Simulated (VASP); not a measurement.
# Na4AgS3 (F-43m) in VASP: further runs, part 2 of 2

VASP 6.6.1. Earlier steps stand in the parts before.

## 3. Single point, PBE

This run uses another cell than the first one, of 51.25 Å³/atom.

Input file INCAR:

```
PREC = Accurate
ENCUT = 500
EDIFF = 1E-6
ISMEAR = 0
SIGMA = 0.15
LREAL = F
LASPH = T
NELM = 120
ALGO = Normal
ISIF = 2
LWAVE = F
LCHARG = T
GGA = PE
LELF = T
LVHAR = T
NBANDS = 38
GGA_COMPAT = F
```

Input file KPOINTS:

```
regular mesh
0
Gamma
  2 2 2
```

Input file POSCAR:

```
Na4AgS3
1.0
    0.0000000000      5.8965099211      5.8965099211
    5.8965099211      0.0000000000      5.8965099211
    5.8965099211      5.8965099211      0.0000000000
Na Ag S
4 1 3
Direct
    0.6247962777      0.6247962777      0.6247962777
    0.6247962777      0.6247962777      0.1256111669
    0.6247962777      0.1256111669      0.6247962777
    0.1256111669      0.6247962777      0.6247962777
    0.0000000000      0.0000000000      0.0000000000
    0.2500000000      0.2500000000      0.2500000000
    0.5000000000      0.5000000000      0.5000000000
    0.7500000000      0.7500000000      0.7500000000
```

Potentials or basis: VASP PAW PBE potentials, release 64 (Na_pv, Ag, S).

The run is started by

```bash
$ cat potpaw_PBE.64/Na_pv/POTCAR potpaw_PBE.64/Ag/POTCAR potpaw_PBE.64/S/POTCAR > POTCAR
$ mpirun -np 1 vasp_std > vasp.out
```

OUTCAR:

```text
PREC = Accurate
   ENCUT = 500
   EDIFF = 1E-6
   ISMEAR = 0
   LREAL = F
   LASPH = T
   NELM = 120
   ISIF = 2
   GGA = PE

 ion  position               nearest neighbor table
   1  0.625  0.625  0.625-   7 2.55   8 2.56
   2  0.625  0.625  0.126-   7 2.55   8 2.56
   3  0.625  0.126  0.625-   7 2.55   8 2.56
   4  0.126  0.625  0.625-   7 2.55   8 2.56
   5  0.000  0.000  0.000-
   6  0.250  0.250  0.250-
   7  0.500  0.500  0.500-   2 2.55   3 2.55   4 2.55   1 2.55
   8  0.750  0.750  0.750-   1 2.56   2 2.56   3 2.56   4 2.56

  LATTYP: Found a face centered cubic cell.
 ALAT       =    11.7930198422

  Lattice vectors:

 A1 = (   0.0000000000,   5.8965099211,   5.8965099211)
 A2 = (   5.8965099211,   0.0000000000,   5.8965099211)
 A3 = (   5.8965099211,   5.8965099211,   0.0000000000)

Analysis of symmetry for initial positions (statically):
=====================================================================
 Subroutine PRICEL returns:
 Original cell was already a primitive cell.

 Routine SETGRP: Setting up the symmetry group for a
 face centered cubic supercell.

 Subroutine GETGRP returns: Found 24 space group operations
 (whereof 24 operations were pure point group operations)
 out of a pool of 48 trial point group operations.

The static configuration has the point symmetry T_d .

Analysis of symmetry for dynamics (positions and initial velocities):
=====================================================================
 Subroutine PRICEL returns:
 Original cell was already a primitive cell.

 Routine SETGRP: Setting up the symmetry group for a
 face centered cubic supercell.

 Subroutine GETGRP returns: Found 24 space group operations
 (whereof 24 operations were pure point group operations)
 out of a pool of 48 trial point group operations.

The dynamic configuration has the point symmetry T_d .

 Subroutine INISYM returns: Found 24 space group operations
 (whereof 24 operations are pure point group operations),
 and found     1 'primitive' translations

----------------------------------------------------------------------------------------

                                     Primitive cell

  volume of cell :     410.0295

  direct lattice vectors                    reciprocal lattice vectors
     0.000000000  5.896509921  5.896509921    -0.084795923  0.084795923  0.084795923
     5.896509921  0.000000000  5.896509921     0.084795923 -0.084795923  0.084795923
     5.896509921  5.896509921  0.000000000     0.084795923  0.084795923 -0.084795923

  length of vectors
     8.338924301  8.338924301  8.338924301     0.146870847  0.146870847  0.146870847

  position of ions in fractional coordinates (direct lattice)
     0.624796278  0.624796278  0.624796278
     0.624796278  0.624796278  0.125611167
     0.624796278  0.125611167  0.624796278
     0.125611167  0.624796278  0.624796278
     0.000000000  0.000000000  0.000000000
     0.250000000  0.250000000  0.250000000
     0.500000000  0.500000000  0.500000000
[... 32 lines left out ...]
     0.000000000  0.000000000  0.000000000

 Subroutine IBZKPT returns following result:
 ===========================================

 Found      3 irreducible k-points:

 Following reciprocal coordinates:
            Coordinates               Weight
  0.000000  0.000000  0.000000      1.000000
  0.500000  0.000000  0.000000      4.000000
  0.500000  0.500000  0.000000      3.000000
   k-points           NKPTS =      3   k-points in BZ     NKDIM =      3   number of bands    NBANDS=     38
   number of dos      NEDOS =    301   number of ions     NIONS =      8
   total plane-waves  NPLWV = 262144
   dimension x,y,z NGX =    64 NGY =   64 NGZ =   64
   dimension x,y,z NGXF=   128 NGYF=  128 NGZF=  128
   ions per type =               4   1   3
   NGX,Y,Z   is equivalent  to a cutoff of  12.76, 12.76, 12.76 a.u.
   NGXF,Y,Z  is equivalent  to a cutoff of  25.52, 25.52, 25.52 a.u.
 SYSTEM =  unknown system
   PREC   = accura    normal or accurate (medium, high low for compatibility)
   ISTART =      0    job   : 0-new  1-cont  2-samecut
   ICHARG =      2    charge: 1-file 2-atom 10-const
   ISPIN  =      1    spin polarized calculation?
   LNONCOLLINEAR =      F non collinear calculations
   LSORBIT =      F    spin-orbit coupling
   LASPH  =      T    aspherical Exc in radial PAW
   ENCUT  =  500.0 eV  36.75 Ry    6.06 a.u.  15.20 15.20 15.20*2*pi/ulx,y,z
   NELM   =    120;   NELMIN=  2; NELMDL= -5     # of ELM steps
   EDIFF  = 0.1E-05   stopping-criterion for ELM
   LREAL  =      F    real-space projection
   EDIFFG = 0.1E-04   stopping-criterion for IOM
   NSW    =      0    number of steps for IOM
   IBRION =     -1    ionic relax: 0-MD 1-quasi-New 2-CG
   NFREE  =      0    steps in history (QN), initial steepest desc. (CG)
   ISIF   =      2    stress and relaxation
   ISYM   =      2    0-nonsym 1-usesym 2-fastsym
   POTIM  = 0.5000    time-step for ionic-motion
   TEBEG  =    0.0;   TEEND  =   0.0 temperature during run
   PSTRESS=    0.0 pullay stress
   NELECT =      57.0000    total number of electrons
   NUPDOWN=      -1.0000    fix difference up-down
   EMIN   =  10.00;   EMAX   =-10.00  energy-range for DOS
   EFERMI =   0.00;   METHOD = LEGACY
   ISMEAR =     0;   SIGMA  =   0.15  broadening in eV -4-tet -1-fermi 0-gaus
   EFERMI_NEDOS =   21; number of points for ismear=-14 and -15
   IALGO  =     38    algorithm
   IMIX   =      4    mixing-type and parameters
     AMIX     =   0.40;   BMIX     =  1.00
     AMIX_MAG =   1.60;   BMIX_MAG =  1.00
  volume/ion in A,a.u.               =      51.25       345.88
  Fermi-wavevector in a.u.,A,eV,Ry     =   0.848063  1.602607  9.785456  0.719211
  Thomas-Fermi vector in A             =   1.963667
   LORBIT       =      0    0 simple, 1 ext, 2 COOP (PROOUT), +10 PAW based schemes
   GGA     = PE    functional components
   LHFCALC =     F    Hartree Fock is set to
   AEXX    =    0.0000 exact exchange contribution
   IVDW    =     0    specifies the selected vdW correction
   LEPSILON=     F    determine dielectric tensor
   LRPA    =     F    only Hartree local field effects (RPA)
 non-spin polarized calculation
 Gauss-broadening in eV      SIGMA  =   0.15
  energy-cutoff  :      500.00
  volume of cell :      410.03
 maximum number of plane-waves:     10478
 NGX is ok and might be reduce to    64

 number of electron      57.0000034 magnetization

 Free energy of the ion-electron system (eV)
  ---------------------------------------------------
  ext. energy  EPLUGINS =         0.00000000
  ---------------------------------------------------
  free energy    TOTEN  =       -19.74833971 eV

  energy without entropy =      -19.55878113  energy(sigma->0) =      -19.65356042

 E-fermi :  -2.1698     XC(G=0):  -5.3239

 val. band max:       -2.2289547095   @ k =   0.5000   0.5000   0.0000
 cond. band min:      -1.9585889089   @ k =   0.5000   0.0000   0.0000
 fundamental gap:      0.2703658006
 Fermi energy:        -2.1698256231

 k-point     1 :       0.0000    0.0000    0.0000
  band No.  band energies     occupation
      1     -24.7181      2.00000
      2     -24.7181      2.00000
      3     -24.7180      2.00000
      4     -24.7180      2.00000
      5     -24.7180      2.00000
      6     -24.7149      2.00000
[... 112 lines left out ...]
     37       3.9004      0.00000
     38       3.9287      0.00000

------------------------ aborting loop because EDIFF is reached ----------------------------------------

  FORCE on cell =-STRESS in cart. coord.  units (eV):
  Direction    XX          YY          ZZ          XY          YZ          ZX
  --------------------------------------------------------------------------------------
  -------------------------------------------------------------------------------------
  Total       -0.0118372     -0.0118372     -0.0118372     -0.0000000      0.0000000     -0.0000000
  in kB       -0.0462533     -0.0462533     -0.0462533     -0.0000000      0.0000000     -0.0000000
  external PRESSURE =      -0.0462533 kB  Pullay stress =       0.0000000 kB

 VOLUME and BASIS-vectors are now :
 -----------------------------------------------------------------------------
  energy-cutoff  :      500.00
  volume of cell :      410.03
      direct lattice vectors                 reciprocal lattice vectors
     0.000000000  5.896509921  5.896509921    -0.084795923  0.084795923  0.084795923
     5.896509921  0.000000000  5.896509921     0.084795923 -0.084795923  0.084795923
     5.896509921  5.896509921  0.000000000     0.084795923  0.084795923 -0.084795923

 POSITION                                       TOTAL-FORCE (eV/Angst)
 -----------------------------------------------------------------------------------
      7.36823      7.36823      7.36823        -0.005461     -0.005461     -0.005461
      4.42478      4.42478      7.36823         0.005461      0.005461     -0.005461
      4.42478      7.36823      4.42478         0.005461     -0.005461      0.005461
      7.36823      4.42478      4.42478        -0.005461      0.005461      0.005461
      0.00000      0.00000      0.00000        -0.000000     -0.000000     -0.000000
      2.94825      2.94825      2.94825        -0.000000     -0.000000     -0.000000
      5.89651      5.89651      5.89651        -0.000000     -0.000000     -0.000000
      8.84476      8.84476      8.84476        -0.000000     -0.000000     -0.000000
 -----------------------------------------------------------------------------------
    total drift:                                0.000000      0.000000      0.000000

  FREE ENERGIE OF THE ION-ELECTRON SYSTEM (eV)
  ---------------------------------------------------
  free  energy   TOTEN  =       -19.7483397087 eV

  energy  without entropy=      -19.5587811259  energy(sigma->0) =      -19.65356042
```

Run time: 94 s. Hardware: 1 thread of Intel Xeon 8481C, shared host; peak memory 0.56 GiB.

What came out:

- Free energy: -19.7483 eV
- Pressure: 0.0 GPa
- Largest force: 0.009 eV/Å
- Band gap on the k mesh: zero (an odd number of electrons rules out a gap without spin polarisation)

Forces in eV/Å, atoms in the order of the input:
```
Na  -0.005 -0.005 -0.005
Na   0.005  0.005 -0.005
Na   0.005 -0.005  0.005
Na  -0.005  0.005  0.005
Ag   0.000  0.000  0.000
S    0.000  0.000  0.000
S    0.000  0.000  0.000
S    0.000  0.000  0.000
```

Levels at points of the mesh, in eV from the Fermi level:
```
           k point  band 26  band 27  band 28  band 29  band 30  band 31  band 32  band 33
(0.00, 0.00, 0.00)    -0.35    -0.15    -0.07    -0.07    -0.07     3.58     3.89     3.89
(0.50, 0.00, 0.00)    -0.32    -0.16    -0.07    -0.07     0.21     3.04     3.81     3.81
(0.50, 0.50, 0.00)    -0.25    -0.16    -0.06    -0.06     0.22     3.18     3.95     3.95
```

Caveat: the k points lie up to 0.46 Å⁻¹ apart, too coarse for converged energies and pressures of a metal.

The gap in the log of VASP goes by the Fermi energy; the results here count the filled bands.